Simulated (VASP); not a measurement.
# B2Te (P6/mmm) in VASP: single point with PBE

Aim: the single point of B2Te with PBE.

All numbers are computed with VASP 6.6.1; they aren't measurements. Logs are shortened: lines on timing, memory, paths and dates and some standing lists are left out, and cuts for length are marked.

## Step 1: The cell of the first run

Symmetry: P6/mmm, No. 191, hexagonal system. The conventional cell has a = 3.120 Å, b = 3.120 Å, c = 4.820 Å, α = 90.00°, β = 90.00°, γ = 120.00°. B (site symmetry -6m2) has 3 B at 1.80 Å within 2.4 Å. Within 4.0 Å of Te (site symmetry 6/mmm) lie 12 B at 3.01 Å and 6 Te at 3.12 Å.

The cell was generated, and may not be a known phase.

## Step 2: Single point, PBE

The input, INCAR:

```
SYSTEM = B2Te
PREC = Accurate
ENCUT = 500
EDIFF = 1E-6
ISMEAR = 0
SIGMA = 0.1
LREAL = .False.
LASPH = .True.
NELM = 120
ALGO = Normal
ISIF = 2
LWAVE = .False.
LCHARG = .False.
GGA = PE
NBANDS = 13
GGA_COMPAT = .False.
```

The input, KPOINTS:

```
Automatic mesh
0
Gamma
  6 6 4
  0 0 0
```

The input, POSCAR:

```
B2Te
1.0
    3.1202514902     -0.0000000026      0.0000000000
   -1.5601257428      2.7022170580      0.0000000000
    0.0000000000      0.0000000000      4.8204552316
B Te
2 1
Direct
    0.3333333333      0.6666666667      0.0000000000
    0.6666666667      0.3333333333      0.0000000000
    0.0000000000      0.0000000000      0.5000000000
```

Potentials or basis: VASP PAW PBE potentials, release 64 (B, Te).

Command:

```console
$ cat potpaw_PBE.64/B/POTCAR potpaw_PBE.64/Te/POTCAR > POTCAR
$ mpirun -np 1 vasp_std > vasp.out
```

OUTCAR:

```text
SYSTEM = B2Te
   PREC = Accurate
   ENCUT = 500
   EDIFF = 1E-6
   ISMEAR = 0
   LREAL = .False.
   LASPH = .True.
   NELM = 120
   ISIF = 2
   GGA = PE

 ion  position               nearest neighbor table
   1  0.333  0.667  0.000-   2 1.80   2 1.80   2 1.80
   2  0.667  0.333  0.000-   1 1.80   1 1.80   1 1.80
   3  0.000  0.000  0.500-

  LATTYP: Found a hexagonal cell.
 ALAT       =     3.1202514902
 C/A-ratio  =     1.5448931750

  Lattice vectors:

 A1 = (   3.1202514902,  -0.0000000026,   0.0000000000)
 A2 = (  -1.5601257428,   2.7022170580,   0.0000000000)
 A3 = (   0.0000000000,   0.0000000000,   4.8204552316)

Analysis of symmetry for initial positions (statically):
=====================================================================
 Subroutine PRICEL returns:
 Original cell was already a primitive cell.

 Routine SETGRP: Setting up the symmetry group for a
 hexagonal supercell.

 Subroutine GETGRP returns: Found 24 space group operations
 (whereof 24 operations were pure point group operations)
 out of a pool of 24 trial point group operations.

The static configuration has the point symmetry D_6h.

Analysis of symmetry for dynamics (positions and initial velocities):
=====================================================================
 Subroutine PRICEL returns:
 Original cell was already a primitive cell.

 Routine SETGRP: Setting up the symmetry group for a
 hexagonal supercell.

 Subroutine GETGRP returns: Found 24 space group operations
 (whereof 24 operations were pure point group operations)
 out of a pool of 24 trial point group operations.

The dynamic configuration has the point symmetry D_6h.

 Subroutine INISYM returns: Found 24 space group operations
 (whereof 24 operations are pure point group operations),
 and found     1 'primitive' translations

----------------------------------------------------------------------------------------

                                     Primitive cell

  volume of cell :      40.6441

  direct lattice vectors                    reciprocal lattice vectors
     3.120251490 -0.000000003  0.000000000     0.320486988  0.185033248  0.000000000
    -1.560125743  2.702217058  0.000000000     0.000000000  0.370066497  0.000000000
     0.000000000  0.000000000  4.820455232     0.000000000  0.000000000  0.207449287

  length of vectors
     3.120251490  3.120251490  4.820455232     0.370066497  0.370066497  0.207449287

  position of ions in fractional coordinates (direct lattice)
     0.333333333  0.666666667  0.000000000
     0.666666667  0.333333333  0.000000000
     0.000000000  0.000000000  0.500000000

  ion indices of the primitive-cell ions
   primitive index   ion index
                 1           1
                 2           2
                 3           3

----------------------------------------------------------------------------------------

 KPOINTS: Automatic mesh

Automatic generation of k-mesh.
 Grid dimensions read from file:
 generate k-points for:    6    6    4

 Generating k-lattice:

  Cartesian coordinates                     Fractional coordinates (reciprocal lattice)
     0.053414498  0.030838875  0.000000000     0.166666667  0.000000000  0.000000000
     0.000000000  0.061677749  0.000000000     0.000000000  0.166666667  0.000000000
     0.000000000  0.000000000  0.051862322     0.000000000  0.000000000  0.250000000

  Length of vectors
     0.061677749  0.061677749  0.051862322

  Shift w.r.t. Gamma in fractional coordinates (k-lattice)
     0.000000000  0.000000000  0.000000000

 Subroutine IBZKPT returns following result:
 ===========================================

 Found     21 irreducible k-points:

 Following reciprocal coordinates:
            Coordinates               Weight
  0.000000  0.000000  0.000000      1.000000
  0.166667  0.000000  0.000000      6.000000
  0.333333  0.000000  0.000000      6.000000
  0.500000  0.000000  0.000000      3.000000
  0.166667  0.166667  0.000000      6.000000
  0.333333  0.166667  0.000000     12.000000
[... 13 lines left out ...]
  0.333333  0.166667  0.500000     12.000000
  0.333333  0.333333  0.500000      2.000000
   k-points           NKPTS =     21   k-points in BZ     NKDIM =     21   number of bands    NBANDS=     13
   number of dos      NEDOS =    301   number of ions     NIONS =      3
   total plane-waves  NPLWV =  20736
   dimension x,y,z NGX =    24 NGY =   24 NGZ =   36
   dimension x,y,z NGXF=    48 NGYF=   48 NGZF=   72
   ions per type =               2   1
   NGX,Y,Z   is equivalent  to a cutoff of  12.79, 12.79, 12.42 a.u.
   NGXF,Y,Z  is equivalent  to a cutoff of  25.57, 25.57, 24.83 a.u.
 SYSTEM =  B2Te
   PREC   = accura    normal or accurate (medium, high low for compatibility)
   ISTART =      0    job   : 0-new  1-cont  2-samecut
   ICHARG =      2    charge: 1-file 2-atom 10-const
   ISPIN  =      1    spin polarized calculation?
   LNONCOLLINEAR =      F non collinear calculations
   LSORBIT =      F    spin-orbit coupling
   LASPH  =      T    aspherical Exc in radial PAW
   ENCUT  =  500.0 eV  36.75 Ry    6.06 a.u.   5.69  5.69  8.79*2*pi/ulx,y,z
   NELM   =    120;   NELMIN=  2; NELMDL= -5     # of ELM steps
   EDIFF  = 0.1E-05   stopping-criterion for ELM
   LREAL  =      F    real-space projection
   EDIFFG = 0.1E-04   stopping-criterion for IOM
   NSW    =      0    number of steps for IOM
   IBRION =     -1    ionic relax: 0-MD 1-quasi-New 2-CG
   NFREE  =      0    steps in history (QN), initial steepest desc. (CG)
   ISIF   =      2    stress and relaxation
   ISYM   =      2    0-nonsym 1-usesym 2-fastsym
   POTIM  = 0.5000    time-step for ionic-motion
   TEBEG  =    0.0;   TEEND  =   0.0 temperature during run
   PSTRESS=    0.0 pullay stress
   NELECT =      12.0000    total number of electrons
   NUPDOWN=      -1.0000    fix difference up-down
   EMIN   =  10.00;   EMAX   =-10.00  energy-range for DOS
   EFERMI =   0.00;   METHOD = LEGACY
   ISMEAR =     0;   SIGMA  =   0.10  broadening in eV -4-tet -1-fermi 0-gaus
   EFERMI_NEDOS =   21; number of points for ismear=-14 and -15
   IALGO  =     38    algorithm
   IMIX   =      4    mixing-type and parameters
     AMIX     =   0.40;   BMIX     =  1.00
     AMIX_MAG =   1.60;   BMIX_MAG =  1.00
  volume/ion in A,a.u.               =      13.55        91.43
  Fermi-wavevector in a.u.,A,eV,Ry     =   1.090107  2.060004 16.168267  1.188334
  Thomas-Fermi vector in A             =   2.226325
   LORBIT       =      0    0 simple, 1 ext, 2 COOP (PROOUT), +10 PAW based schemes
   GGA     = PE    functional components
   LHFCALC =     F    Hartree Fock is set to
   AEXX    =    0.0000 exact exchange contribution
   IVDW    =     0    specifies the selected vdW correction
   LEPSILON=     F    determine dielectric tensor
   LRPA    =     F    only Hartree local field effects (RPA)
 non-spin polarized calculation
 Gauss-broadening in eV      SIGMA  =   0.10
  energy-cutoff  :      500.00
  volume of cell :       40.64
 maximum number of plane-waves:      1049
 NGX is ok and might be reduce to    24

 number of electron      12.0000000 magnetization

 Free energy of the ion-electron system (eV)
  ---------------------------------------------------
  ext. energy  EPLUGINS =         0.00000000
  ---------------------------------------------------
  free energy    TOTEN  =       -13.92578246 eV

  energy without entropy =      -13.92257933  energy(sigma->0) =      -13.92418089

 E-fermi :   8.1679     XC(G=0): -11.0774

 val. band max:        8.1578026133   @ k =   0.1667   0.0000   0.5000
 cond. band min:       8.3736429566   @ k =   0.1667   0.1667   0.2500
 fundamental gap:      0.2158403433
 Fermi energy:         8.1679435228

 k-point     1 :       0.0000    0.0000    0.0000
  band No.  band energies     occupation
      1      -7.0150      2.00000
      2      -0.8568      2.00000
      3       1.2397      2.00000
      4       8.9314      0.00000
      5       8.9314      0.00000
      6      11.5597      0.00000
      7      11.5597      0.00000
      8      13.0956      0.00000
      9      16.0386      0.00000
     10      16.6164      0.00000
     11      16.6164      0.00000
     12      17.2131      0.00000
     13      17.3006      0.00000

 k-point     2 :       0.1667    0.0000    0.0000
  band No.  band energies     occupation
      1      -6.4664      2.00000
      2      -0.4541      2.00000
      3       1.8135      2.00000
      4       6.5927      2.00000
      5       7.8540      1.99999
      6       9.3627      0.00000
      7      11.3793      0.00000
      8      12.6406      0.00000
      9      14.3894      0.00000
     10      15.3145      0.00000
     11      17.3785      0.00000
     12      17.4097      0.00000
     13      18.7719      0.00000

 k-point     3 :       0.3333    0.0000    0.0000
  band No.  band energies     occupation
      1      -4.8758      2.00000
      2       0.5043      2.00000
      3       2.8078      2.00000
      4       3.4968      2.00000
      5       6.1580      2.00000
      6       6.5624      2.00000
      7       9.8773      0.00000
      8      10.3534      0.00000
      9      12.6399      0.00000
     10      13.7784      0.00000
     11      17.4898      0.00000
     12      19.3000      0.00000
     13      19.9751      0.00000
[... 257 lines left out ...]
 k-point    20 :       0.3333    0.1667    0.5000
  band No.  band energies     occupation
      1      -3.0171      2.00000
      2      -0.0473      2.00000
      3       2.0367      2.00000
      4       2.5738      2.00000
      5       4.9961      2.00000
      6       5.7887      2.00000
      7       9.6653      0.00000
      8      10.3652      0.00000
      9      13.1130      0.00000
     10      15.2896      0.00000
     11      16.4457      0.00000
     12      17.5312      0.00000
     13      20.0971      0.00000

 k-point    21 :       0.3333    0.3333    0.5000
  band No.  band energies     occupation
      1      -1.9997      2.00000
      2       1.9479      2.00000
      3       1.9479      2.00000
      4       2.5967      2.00000
      5       2.5967      2.00000
      6       2.6208      2.00000
      7      10.2158      0.00000
      8      11.9547      0.00000
      9      11.9547      0.00000
     10      16.3974      0.00000
     11      16.3974      0.00000
     12      18.5632      0.00000
     13      20.6157      0.00000

------------------------ aborting loop because EDIFF is reached ----------------------------------------

  FORCE on cell =-STRESS in cart. coord.  units (eV):
  Direction    XX          YY          ZZ          XY          YZ          ZX
  --------------------------------------------------------------------------------------
  -------------------------------------------------------------------------------------
  Total       -0.0566028     -0.0566028     -0.0446640     -0.0000000     -0.0000000      0.0000000
  in kB       -2.2312639     -2.2312639     -1.7606384     -0.0000000     -0.0000000      0.0000000
  external PRESSURE =      -2.0743887 kB  Pullay stress =       0.0000000 kB

 VOLUME and BASIS-vectors are now :
 -----------------------------------------------------------------------------
  energy-cutoff  :      500.00
  volume of cell :       40.64
      direct lattice vectors                 reciprocal lattice vectors
     3.120251490 -0.000000003  0.000000000     0.320486988  0.185033248  0.000000000
    -1.560125743  2.702217058  0.000000000     0.000000000  0.370066497  0.000000000
     0.000000000  0.000000000  4.820455232     0.000000000  0.000000000  0.207449287

 POSITION                                       TOTAL-FORCE (eV/Angst)
 -----------------------------------------------------------------------------------
      0.00000      1.80148      0.00000        -0.000000      0.000000     -0.000000
      1.56013      0.90074      0.00000         0.000000     -0.000000      0.000000
      0.00000      0.00000      2.41023        -0.000000      0.000000      0.000000
 -----------------------------------------------------------------------------------
    total drift:                                0.000000     -0.000000      0.000000

  FREE ENERGIE OF THE ION-ELECTRON SYSTEM (eV)
  ---------------------------------------------------
  free  energy   TOTEN  =       -13.9257824592 eV

  energy  without entropy=      -13.9225793274  energy(sigma->0) =      -13.92418089
```

It used 9.2 s of CPU time on 1 thread of Intel Xeon 8481C, with other jobs on the host.

What came out:

| Item | Value |
| --- | --- |
| Free energy | -13.9258 eV |
| Pressure | -0.2 GPa |
| Band gap on the k mesh | zero (bands 6 and 7 overlap by 4.65 eV) |

Levels at points of the mesh, in eV from the Fermi level:
```tsv
k point	band 4	band 5	band 6	band 7	band 8	band 9
(0.00, 0.00, 0.00)	0.76	0.76	3.39	3.39	4.93	7.87
(0.50, 0.00, 0.00)	-4.43	-2.48	-2.09	-1.25	1.70	3.91
(0.00, 0.00, 0.50)	-0.81	0.80	0.80	3.83	3.83	7.15
(0.50, 0.00, 0.50)	-7.20	-1.52	0.53	1.08	2.37	2.98
```

Caveat: the k points lie up to 0.39 Å⁻¹ apart, too coarse for converged energies and pressures of a metal; spin-orbit coupling is left out, which moves the levels of the heavy elements.

The gap in the log of VASP goes by the Fermi energy; the results here count the filled bands.